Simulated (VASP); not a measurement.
A run of VASP 6.6.1 is set up as follows.

The input INCAR:

```
SYSTEM = Au
PREC     = Accurate       ! precision mode
ENCUT    = 400            ! plane-wave cutoff, eV
EDIFF    = 1E-8           ! SCF threshold, eV
ISMEAR   = -1             ! smearing method
SIGMA    = 0.03           ! smearing width, eV
LREAL    = .FALSE.        ! projectors in reciprocal space
LASPH    = .TRUE.         ! aspherical terms in the spheres
NELM     = 120            ! most SCF steps
ALGO     = Normal         ! electronic algorithm
ISIF     = 2              ! what is computed and relaxed
LWAVE    = .FALSE.        ! write WAVECAR
LCHARG   = .FALSE.        ! write CHGCAR
LEFG     = .TRUE.       
NBANDS   = 18             ! bands
GGA_COMPAT= .FALSE.
```

File KPOINTS:

```
Automatic mesh
0
G
  14 14 8
  0 0 0
```

POSCAR

```
Au
1.0
    2.8999984104      0.0000000000      0.0000000000
   -1.4499992052      2.5114722944      0.0000000000
    0.0000000000      0.0000000000      4.7824000000
Au
2
Direct
    0.3333333333      0.6666666667      0.7500000000
    0.6666666667      0.3333333333      0.2500000000
```

Potentials or basis: VASP PAW LDA potentials, release 64 (Au).

Command:

```bash
$ cat potpaw_LDA.64/Au/POTCAR > POTCAR
$ mpirun -np 1 vasp_std > vasp.out
```

**Question.** What does it give for the band gap on the k mesh?

**Answer.** Zero (bands 11 and 12 overlap by 6.36 eV).

**Question.** Predict the pressure.

**Answer.** -7.6 GPa.

Electric field gradients, principal values (V/Å²):
```csv
atom,least,middle,greatest (by size)
1 Au,-3.366,-3.367,6.734
2 Au,-3.366,-3.367,6.734
```

Caveat: the cell differs from its parent crystal (zz strain of -2 %); the cell stands under tension; without QUAD_EFG the Cq values of the log hold for a quadrupole moment of 1 mb, not for the nuclei; spin-orbit coupling is left out, which moves the levels of the heavy elements.

Timing: the VASP run behind this (2 atoms in its input) took 30 s of wall time on one MPI rank of Intel Xeon 8481C. The host was shared, so the time is rough.
